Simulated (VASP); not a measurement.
# SrCl2 (R3m) in VASP: a series of runs

The runs below take SrCl2 through single point, with PBEsol, LDA.

All numbers are computed with VASP 6.6.1; they aren't measurements. Logs are shortened: lines on timing, memory, paths and dates and some standing lists are left out, and cuts for length are marked.

## 1. The cell of the first run

The structure is trigonal, space group R3m (No. 160). The conventional cell has a = 4.171 Å, b = 4.171 Å, c = 18.405 Å, α = 90.00°, β = 90.00°, γ = 120.00°. Sr (site symmetry 3m) has 6 Cl at 2.92 Å within 3.8 Å. Cl (site symmetry 3m) has 3 Sr at 2.92 Å and 4 Cl at 3.30 to 3.72 Å within 3.8 Å. Within 3.8 Å of Cl (site symmetry 3m) lie 3 Sr at 2.92 Å and 4 Cl at 3.30 to 3.72 Å.

## 2. Single point, PBEsol

INCAR

```
PREC = Accurate
ENCUT = 500
EDIFF = 1E-6
ISMEAR = 0
SIGMA = 0.01
LREAL = False
LASPH = True
NELM = 120
ALGO = Normal
ISIF = 2
LWAVE = False
LCHARG = False
GGA = PS
NBANDS = 19
GGA_COMPAT = False
```

KPOINTS

```
Automatic mesh
0
Gamma
  2 2 2
```

POSCAR

```
SrCl2
1.0
    2.0857437711      1.2042047277      6.1350482906
   -2.0857437711      1.2042047277      6.1350482906
    0.0000000000     -2.4084094554      6.1350482906
Sr Cl
1 2
Direct
    0.0002014277      0.0002014277      0.0002014277
    0.4227725669      0.4227725669      0.4227725669
    0.2436926721      0.2436926721      0.2436926721
```

Potentials or basis: VASP PAW PBE potentials, release 64 (Sr_sv, Cl).

Started as:

```
cat potpaw_PBE.64/Sr_sv/POTCAR potpaw_PBE.64/Cl/POTCAR > POTCAR
mpirun -np 1 vasp_std > vasp.out
```

OUTCAR:

```text
PREC = Accurate
   ENCUT = 500
   EDIFF = 1E-6
   ISMEAR = 0
   LREAL = False
   LASPH = True
   NELM = 120
   ISIF = 2
   GGA = PS

 ion  position               nearest neighbor table
   1  0.000  0.000  0.000-   2 2.92   2 2.92   2 2.92   3 2.92   3 2.92   3 2.92
   2  0.423  0.423  0.423-   1 2.92   1 2.92   1 2.92
   3  0.244  0.244  0.244-   1 2.92   1 2.92   1 2.92

  LATTYP: Found a trigonal (rhomboedric) cell.
 ALAT       =     6.5908462001
 COS(alpha) =     0.7997052567

  Lattice vectors:

 A1 = (   2.0857437711,   1.2042047277,   6.1350482906)
 A2 = (  -2.0857437711,   1.2042047277,   6.1350482906)
 A3 = (   0.0000000000,  -2.4084094554,   6.1350482906)

Analysis of symmetry for initial positions (statically):
=====================================================================
 Subroutine PRICEL returns:
 Original cell was already a primitive cell.

 Routine SETGRP: Setting up the symmetry group for a
 trigonal (rhombohedral) supercell.

 Subroutine GETGRP returns: Found  6 space group operations
 (whereof  6 operations were pure point group operations)
 out of a pool of 12 trial point group operations.

The static configuration has the point symmetry C_3v.

Analysis of symmetry for dynamics (positions and initial velocities):
=====================================================================
 Subroutine PRICEL returns:
 Original cell was already a primitive cell.

 Routine SETGRP: Setting up the symmetry group for a
 trigonal (rhombohedral) supercell.

 Subroutine GETGRP returns: Found  6 space group operations
 (whereof  6 operations were pure point group operations)
 out of a pool of 12 trial point group operations.

The dynamic configuration has the point symmetry C_3v.

 Subroutine INISYM returns: Found  6 space group operations
 (whereof  6 operations are pure point group operations),
 and found     1 'primitive' translations

----------------------------------------------------------------------------------------

                                     Primitive cell

  volume of cell :      92.4550

  direct lattice vectors                    reciprocal lattice vectors
     2.085743771  1.204204728  6.135048291     0.239722638  0.138403930  0.054332634
    -2.085743771  1.204204728  6.135048291    -0.239722638  0.138403930  0.054332634
     0.000000000 -2.408409455  6.135048291     0.000000000 -0.276807860  0.054332634

  length of vectors
     6.590846200  6.590846200  6.590846200     0.282089749  0.282089749  0.282089749

  position of ions in fractional coordinates (direct lattice)
     0.000201428  0.000201428  0.000201428
     0.422772567  0.422772567  0.422772567
     0.243692672  0.243692672  0.243692672

  ion indices of the primitive-cell ions
   primitive index   ion index
                 1           1
                 2           2
                 3           3

----------------------------------------------------------------------------------------

 KPOINTS: Automatic mesh

Automatic generation of k-mesh.
 Grid dimensions read from file:
 generate k-points for:    2    2    2

 Generating k-lattice:

  Cartesian coordinates                     Fractional coordinates (reciprocal lattice)
     0.119861319  0.069201965  0.027166317     0.500000000 -0.000000000  0.000000000
    -0.119861319  0.069201965  0.027166317    -0.000000000  0.500000000  0.000000000
     0.000000000 -0.138403930  0.027166317     0.000000000  0.000000000  0.500000000

  Length of vectors
     0.141044874  0.141044874  0.141044874

  Shift w.r.t. Gamma in fractional coordinates (k-lattice)
     0.000000000  0.000000000  0.000000000

 Subroutine IBZKPT returns following result:
 ===========================================

 Found      4 irreducible k-points:

 Following reciprocal coordinates:
            Coordinates               Weight
  0.000000  0.000000  0.000000      1.000000
  0.500000  0.000000  0.000000      3.000000
  0.500000  0.500000  0.000000      3.000000
  0.500000  0.500000  0.500000      1.000000
   k-points           NKPTS =      4   k-points in BZ     NKDIM =      4   number of bands    NBANDS=     19
   number of dos      NEDOS =    301   number of ions     NIONS =      3
   total plane-waves  NPLWV = 110592
   dimension x,y,z NGX =    48 NGY =   48 NGZ =   48
   dimension x,y,z NGXF=    96 NGYF=   96 NGZF=   96
   ions per type =               1   2
   NGX,Y,Z   is equivalent  to a cutoff of  12.11, 12.11, 12.11 a.u.
   NGXF,Y,Z  is equivalent  to a cutoff of  24.21, 24.21, 24.21 a.u.
 SYSTEM =  unknown system
   PREC   = accura    normal or accurate (medium, high low for compatibility)
   ISTART =      0    job   : 0-new  1-cont  2-samecut
   ICHARG =      2    charge: 1-file 2-atom 10-const
   ISPIN  =      1    spin polarized calculation?
   LNONCOLLINEAR =      F non collinear calculations
   LSORBIT =      F    spin-orbit coupling
   LASPH  =      T    aspherical Exc in radial PAW
   ENCUT  =  500.0 eV  36.75 Ry    6.06 a.u.  12.02 12.02 12.02*2*pi/ulx,y,z
   NELM   =    120;   NELMIN=  2; NELMDL= -5     # of ELM steps
   EDIFF  = 0.1E-05   stopping-criterion for ELM
   LREAL  =      F    real-space projection
   EDIFFG = 0.1E-04   stopping-criterion for IOM
   NSW    =      0    number of steps for IOM
   IBRION =     -1    ionic relax: 0-MD 1-quasi-New 2-CG
   NFREE  =      0    steps in history (QN), initial steepest desc. (CG)
   ISIF   =      2    stress and relaxation
   ISYM   =      2    0-nonsym 1-usesym 2-fastsym
   POTIM  = 0.5000    time-step for ionic-motion
   TEBEG  =    0.0;   TEEND  =   0.0 temperature during run
   PSTRESS=    0.0 pullay stress
   NELECT =      24.0000    total number of electrons
   NUPDOWN=      -1.0000    fix difference up-down
   EMIN   =  10.00;   EMAX   =-10.00  energy-range for DOS
   EFERMI =   0.00;   METHOD = LEGACY
   ISMEAR =     0;   SIGMA  =   0.01  broadening in eV -4-tet -1-fermi 0-gaus
   EFERMI_NEDOS =   21; number of points for ismear=-14 and -15
   IALGO  =     38    algorithm
   IMIX   =      4    mixing-type and parameters
     AMIX     =   0.40;   BMIX     =  1.00
     AMIX_MAG =   1.60;   BMIX_MAG =  1.00
  volume/ion in A,a.u.               =      30.82       207.97
  Fermi-wavevector in a.u.,A,eV,Ry     =   1.044324  1.973485 14.838673  1.090612
  Thomas-Fermi vector in A             =   2.179071
   LORBIT       =      0    0 simple, 1 ext, 2 COOP (PROOUT), +10 PAW based schemes
   GGA     = PS    functional components
   LHFCALC =     F    Hartree Fock is set to
   AEXX    =    0.0000 exact exchange contribution
   IVDW    =     0    specifies the selected vdW correction
   LEPSILON=     F    determine dielectric tensor
   LRPA    =     F    only Hartree local field effects (RPA)
 non-spin polarized calculation
 Gauss-broadening in eV      SIGMA  =   0.01
  energy-cutoff  :      500.00
  volume of cell :       92.46
 maximum number of plane-waves:      2398
 NGX is ok and might be reduce to    48

 number of electron      24.0000000 magnetization

 Free energy of the ion-electron system (eV)
  ---------------------------------------------------
  ext. energy  EPLUGINS =         0.00000000
  ---------------------------------------------------
  free energy    TOTEN  =       -12.58879287 eV

  energy without entropy =      -12.58879287  energy(sigma->0) =      -12.58879287

 E-fermi :  -0.0983     XC(G=0):  -8.0558

 val. band max:       -0.2504996397   @ k =   0.0000   0.0000   0.0000
 cond. band min:       3.9108061121   @ k =   0.0000   0.0000   0.0000
 fundamental gap:      4.1613057518
 Fermi energy:        -0.0983254584

 k-point     1 :       0.0000    0.0000    0.0000
  band No.  band energies     occupation
      1     -33.5015      2.00000
      2     -15.7575      2.00000
      3     -15.4933      2.00000
      4     -15.4933      2.00000
      5     -13.5561      2.00000
      6     -12.7118      2.00000
[... 11 lines left out ...]
     18       6.6467      0.00000
     19       7.5386      0.00000

 k-point     2 :       0.5000    0.0000    0.0000
  band No.  band energies     occupation
      1     -33.4848      2.00000
      2     -15.9671      2.00000
      3     -15.5538      2.00000
      4     -15.5317      2.00000
      5     -13.0329      2.00000
      6     -13.0141      2.00000
[... 11 lines left out ...]
     18       7.8648      0.00000
     19       8.9467      0.00000

 k-point     3 :       0.5000    0.5000    0.0000
  band No.  band energies     occupation
      1     -33.4848      2.00000
      2     -15.9631      2.00000
      3     -15.5540      2.00000
      4     -15.5344      2.00000
      5     -13.0958      2.00000
      6     -12.9566      2.00000
[... 11 lines left out ...]
     18       8.0379      0.00000
     19       8.8628      0.00000

 k-point     4 :       0.5000    0.5000    0.5000
  band No.  band energies     occupation
      1     -33.5015      2.00000
      2     -15.7782      2.00000
      3     -15.4934      2.00000
      4     -15.4934      2.00000
      5     -13.3708      2.00000
      6     -12.8997      2.00000
[... 11 lines left out ...]
     18       6.7387      0.00000
     19       6.7387      0.00000

------------------------ aborting loop because EDIFF is reached ----------------------------------------

  FORCE on cell =-STRESS in cart. coord.  units (eV):
  Direction    XX          YY          ZZ          XY          YZ          ZX
  --------------------------------------------------------------------------------------
  -------------------------------------------------------------------------------------
  Total        0.1000454      0.1000454     -0.4833820      0.0000000      0.0000000      0.0000000
  in kB        1.7337121      1.7337121     -8.3766528      0.0000000      0.0000000      0.0000000
  external PRESSURE =      -1.6364095 kB  Pullay stress =       0.0000000 kB

 VOLUME and BASIS-vectors are now :
 -----------------------------------------------------------------------------
  energy-cutoff  :      500.00
  volume of cell :       92.46
      direct lattice vectors                 reciprocal lattice vectors
     2.085743771  1.204204728  6.135048291     0.239722638  0.138403930  0.054332634
    -2.085743771  1.204204728  6.135048291    -0.239722638  0.138403930  0.054332634
     0.000000000 -2.408409455  6.135048291     0.000000000 -0.276807860  0.054332634

 POSITION                                       TOTAL-FORCE (eV/Angst)
 -----------------------------------------------------------------------------------
      0.00000      0.00000      0.00371         0.000000      0.000000     -0.002511
      0.00000      0.00000      7.78119         0.000000      0.000000     -0.197799
      0.00000      0.00000      4.48520         0.000000     -0.000000      0.200309
 -----------------------------------------------------------------------------------
    total drift:                               -0.000000     -0.000000     -0.000061

  FREE ENERGIE OF THE ION-ELECTRON SYSTEM (eV)
  ---------------------------------------------------
  free  energy   TOTEN  =       -12.5887928724 eV

  energy  without entropy=      -12.5887928724  energy(sigma->0) =      -12.58879287
```

It took 28 s on 1 thread of Intel Xeon 8481C, shared host; peak memory 0.31 GiB.

What came out:

- Free energy: -12.5888 eV
- Pressure: -0.2 GPa
- Largest force: 0.200 eV/Å
- Band gap on the k mesh: 4.16 eV

Forces in eV/Å, atoms in the order of the input:
```
Sr   0.000  0.000 -0.003
Cl   0.000  0.000 -0.198
Cl   0.000  0.000  0.200
```

Stress tensor (GPa, compression positive):
```
 0.17  0.00  0.00
 0.00  0.17  0.00
 0.00  0.00 -0.84
```

Caveat: the k points lie up to 0.89 Å⁻¹ apart; the PAW data sets were made with another functional, which shifts forces and pressure a little. A k mesh can miss the band edges.

## 3. Single point, LDA

INCAR

```
ALGO = Normal ; EDIFF = 1E-6
ENCUT = 500 ; GGA_COMPAT = F
ISIF = 2 ; ISMEAR = 0
LASPH = T ; LCHARG = F
LREAL = F ; LWAVE = F
NBANDS = 19 ; NELM = 120
PREC = Accurate ; SIGMA = 0.01
```

KPOINTS

```
k-points
0
Gamma
  6 6 6
```

POSCAR is that of step 2.

Potentials or basis: VASP PAW LDA potentials, release 64 (Sr_sv, Cl).

Started as:

```
cat potpaw_LDA.64/Sr_sv/POTCAR potpaw_LDA.64/Cl/POTCAR > POTCAR
mpirun -np 1 vasp_std > vasp.out
```

It used 73 s of CPU time on 1 thread of Intel(R) Xeon(R) Processor (Emerald Rapids), on a shared host.

The run converged. Its results:

```
Free energy            : -13.3012 eV
Pressure               : -1.9 GPa
Largest force          : 0.235 eV/Å
Band gap on the k mesh : 3.93 eV
```

Forces on the atoms (eV/Å):
```
Sr   0.000  0.000  0.002
Cl   0.000  0.000 -0.235
Cl   0.000  0.000  0.233
```

Stress tensor (GPa, compression positive):
```
-1.84  0.00  0.00
 0.00 -1.84  0.00
 0.00  0.00 -2.05
```

Levels at points of the mesh, in eV from the valence-band top:
```
           k point  band 9  band 10  band 11  band 12  band 13  band 14  band 15  band 16
(0.00, 0.00, 0.00)   -1.22    -1.09    -1.09     0.00     3.93     5.98     6.30     6.30
(0.50, 0.00, 0.00)   -1.51    -1.45    -1.02    -0.36     4.29     6.57     7.24     7.80
(0.50, 0.50, 0.00)   -1.50    -1.31    -1.23    -0.67     4.20     6.56     7.22     7.84
(0.50, 0.50, 0.50)   -1.36    -1.10    -0.94    -0.94     4.76     5.61     6.16     6.16
```

## 4. Single point, PBEsol

INCAR

```
PREC = Accurate ; ENCUT = 500
EDIFF = 1E-6 ; ISMEAR = 0
SIGMA = 0.01 ; LREAL = False
LASPH = True ; NELM = 120
ALGO = Normal ; ISIF = 2
LWAVE = False ; LCHARG = True
GGA = PS ; LELF = True
LVHAR = True ; NBANDS = 19
GGA_COMPAT = False
```

KPOINTS

```
Automatic mesh
0
Gamma
  4 4 4
```

POSCAR is that of step 3.

Potentials or basis: VASP PAW PBE potentials, release 64 (Sr_sv, Cl).

Started as:

```
cat potpaw_PBE.64/Sr_sv/POTCAR potpaw_PBE.64/Cl/POTCAR > POTCAR
mpirun -np 1 vasp_std > vasp.out
```

OUTCAR:

```text
PREC = Accurate
   ENCUT = 500
   EDIFF = 1E-6
   ISMEAR = 0
   LREAL = False
   LASPH = True
   NELM = 120
   ISIF = 2
   GGA = PS

 ion  position               nearest neighbor table
   1  0.000  0.000  0.000-   2 2.92   2 2.92   2 2.92   3 2.92   3 2.92   3 2.92
   2  0.423  0.423  0.423-   1 2.92   1 2.92   1 2.92
   3  0.244  0.244  0.244-   1 2.92   1 2.92   1 2.92

  LATTYP: Found a trigonal (rhomboedric) cell.
 ALAT       =     6.5908462001
 COS(alpha) =     0.7997052567

  Lattice vectors:

 A1 = (   2.0857437711,   1.2042047277,   6.1350482906)
 A2 = (  -2.0857437711,   1.2042047277,   6.1350482906)
 A3 = (   0.0000000000,  -2.4084094554,   6.1350482906)

Analysis of symmetry for initial positions (statically):
=====================================================================
 Subroutine PRICEL returns:
 Original cell was already a primitive cell.

 Routine SETGRP: Setting up the symmetry group for a
 trigonal (rhombohedral) supercell.

 Subroutine GETGRP returns: Found  6 space group operations
 (whereof  6 operations were pure point group operations)
[... 150 lines left out ...]
  free energy    TOTEN  =       -12.67716196 eV

  energy without entropy =      -12.67716196  energy(sigma->0) =      -12.67716196

 E-fermi :  -0.2390     XC(G=0):  -8.0783

 val. band max:       -0.2887696563   @ k =   0.0000   0.0000   0.0000
 cond. band min:       3.8754312088   @ k =   0.0000   0.0000   0.0000
 fundamental gap:      4.1642008651
 Fermi energy:        -0.2389734794

 k-point     1 :       0.0000    0.0000    0.0000
  band No.  band energies     occupation
      1     -33.4985      2.00000
      2     -15.7572      2.00000
      3     -15.4939      2.00000
      4     -15.4939      2.00000
      5     -13.6003      2.00000
      6     -12.7523      2.00000
[... 263 lines left out ...]
      6     -12.9384      2.00000
[... 11 lines left out ...]
     18       6.7278      0.00000
     19       6.7278      0.00000

------------------------ aborting loop because EDIFF is reached ----------------------------------------

  FORCE on cell =-STRESS in cart. coord.  units (eV):
  Direction    XX          YY          ZZ          XY          YZ          ZX
  --------------------------------------------------------------------------------------
  -------------------------------------------------------------------------------------
  Total       -0.1800453     -0.1800453     -0.2282784      0.0000000      0.0000000      0.0000000
  in kB       -3.1200519     -3.1200519     -3.9558970      0.0000000      0.0000000      0.0000000
  external PRESSURE =      -3.3986669 kB  Pullay stress =       0.0000000 kB

 VOLUME and BASIS-vectors are now :
 -----------------------------------------------------------------------------
  energy-cutoff  :      500.00
  volume of cell :       92.46
      direct lattice vectors                 reciprocal lattice vectors
     2.085743771  1.204204728  6.135048291     0.239722638  0.138403930  0.054332634
    -2.085743771  1.204204728  6.135048291    -0.239722638  0.138403930  0.054332634
     0.000000000 -2.408409455  6.135048291     0.000000000 -0.276807860  0.054332634

 POSITION                                       TOTAL-FORCE (eV/Angst)
 -----------------------------------------------------------------------------------
      0.00000      0.00000      0.00371         0.000000     -0.000000     -0.001103
      0.00000      0.00000      7.78119         0.000000      0.000000     -0.143336
      0.00000      0.00000      4.48520         0.000000     -0.000000      0.144439
 -----------------------------------------------------------------------------------
    total drift:                               -0.000000     -0.000000     -0.000028

  FREE ENERGIE OF THE ION-ELECTRON SYSTEM (eV)
  ---------------------------------------------------
  free  energy   TOTEN  =       -12.6771619631 eV

  energy  without entropy=      -12.6771619631  energy(sigma->0) =      -12.67716196
```

It took 45 s on 1 thread of Intel Xeon (Emerald Rapids), shared host; peak memory 0.31 GiB.

Results:

```yaml
Free_energy: -12.6772 eV
Pressure: -0.3 GPa
Largest_force: 0.144 eV/Å
Band_gap_on_the_k_mesh: 4.16 eV
```

Forces on the atoms (eV/Å):
```
Sr   0.000  0.000 -0.001
Cl   0.000  0.000 -0.143
Cl   0.000  0.000  0.144
```

Levels at points of the mesh, in eV from the valence-band top:
```
           k point  band 8  band 9  band 10  band 11  band 12  band 13  band 14  band 15  band 16  band 17
(0.00, 0.00, 0.00)   -1.21   -1.21    -1.09    -1.09     0.00     4.16     6.14     6.41     6.41     6.92
(0.50, 0.00, 0.00)   -2.09   -1.50    -1.44    -1.02    -0.36     4.46     6.74     7.41     7.99     8.05
(0.50, 0.50, 0.00)   -1.97   -1.49    -1.30    -1.22    -0.66     4.37     6.72     7.40     7.95     8.26
(0.50, 0.50, 0.50)   -1.35   -1.35    -1.06    -0.93    -0.93     4.97     5.77     6.28     6.28     6.86
```

Caveat: the k points lie up to 0.44 Å⁻¹ apart; the PAW data sets were made with another functional, which shifts forces and pressure a little. A k mesh can miss the band edges.

## 5. The runs side by side

| level | potentials or basis | k mesh | gap on the mesh (eV) | pressure (GPa) | largest force (eV/Å) |
| --- | --- | --- | --- | --- | --- |
| PBEsol | VASP PAW PBE potentials, release 64 (Sr_sv, Cl) | 2 × 2 × 2 | 4.16 | -0.2 | 0.20 |
| LDA | VASP PAW LDA potentials, release 64 (Sr_sv, Cl) | 6 × 6 × 6 | 3.93 | -1.9 | 0.23 |
| PBEsol | VASP PAW PBE potentials, release 64 (Sr_sv, Cl) | 4 × 4 × 4 | 4.16 | -0.3 | 0.14 |

Alike in all rows: task single point; no spin polarisation; cell as given; cutoff (eV) 500; smearing gaussian 0.01 eV.

Caveats: some runs use coarse meshes; the PAW data sets were made with another functional, which shifts forces and pressure a little (at least some runs).

Total energies depend on the potentials used, so only differences within one code and one set of settings carry meaning.
